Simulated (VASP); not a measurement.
Write the native input for VASP 6.6.1 that does the following.

| Quantity | Value |
| --- | --- |
| Task | single point |
| Functional | PBE |
| Dispersion | D3(BJ) |
| Potentials or basis | VASP PAW PBE potentials, release 64 (O, C, H) |
| Cutoff | 520 eV |
| k mesh | 1 × 1 × 1 |
| Occupations | gaussian, width 0.005 eV |
| Spin | no spin polarisation |
| Dipole correction | no |
| Further INCAR settings | ALGO = Normal; EDIFF = 1e-06; NBANDS = 17; NELMDL = -8 |

The structure of O2CH2 lies in POSCAR:

```
H2CO2
1.0
   12.6897444414      0.0000000000      0.0000000000
    0.0000000000     13.1897444414      0.0000000000
    0.0000000000      0.0000000000     13.6897444414
O C H
2 1 2
Direct
    0.5355372600      0.4988879000      0.4356316500
    0.4986836000      0.4094148200      0.5707088200
    0.4954191900      0.4883150500      0.5271778200
    0.5247817700      0.5684804400      0.4138650300
    0.4600623300      0.5592739300      0.5565533000
```

These files were run (other wordings do the same):

INCAR

```
  ALGO = Normal
  EDIFF = 1E-6
  ENCUT = 520
  GGA = PE
  GGA_COMPAT = False
  ISIF = 2
  ISMEAR = 0
  IVDW = 12
  LASPH = True
  LCHARG = True
  LELF = True
  LREAL = False
  LVHAR = True
  LWAVE = False
  NBANDS = 17
  NELM = 120
  NELMDL = -8
  PREC = Accurate
  SIGMA = 0.005
```

KPOINTS

```
k-points
0
Gamma
  1 1 1
```

Potentials or basis: VASP PAW PBE potentials, release 64 (O, C, H).

Run with:

```bash
$ cat potpaw_PBE.64/O/POTCAR potpaw_PBE.64/C/POTCAR potpaw_PBE.64/H/POTCAR > POTCAR
$ mpirun -np 1 vasp_gam > vasp.out
```

Results of the run:

```yaml
Largest_force: 0.542 eV/Å
Gap_between_the_frontier_levels: 5.28 eV
Dispersion_energy_per_atom: -0.010 eV
```

It took 3.3 min on 1 thread of Intel(R) Xeon(R) Platinum 8375C CPU @ 2.90GHz (Ice Lake), on a shared host, peak memory 1.6 GiB.
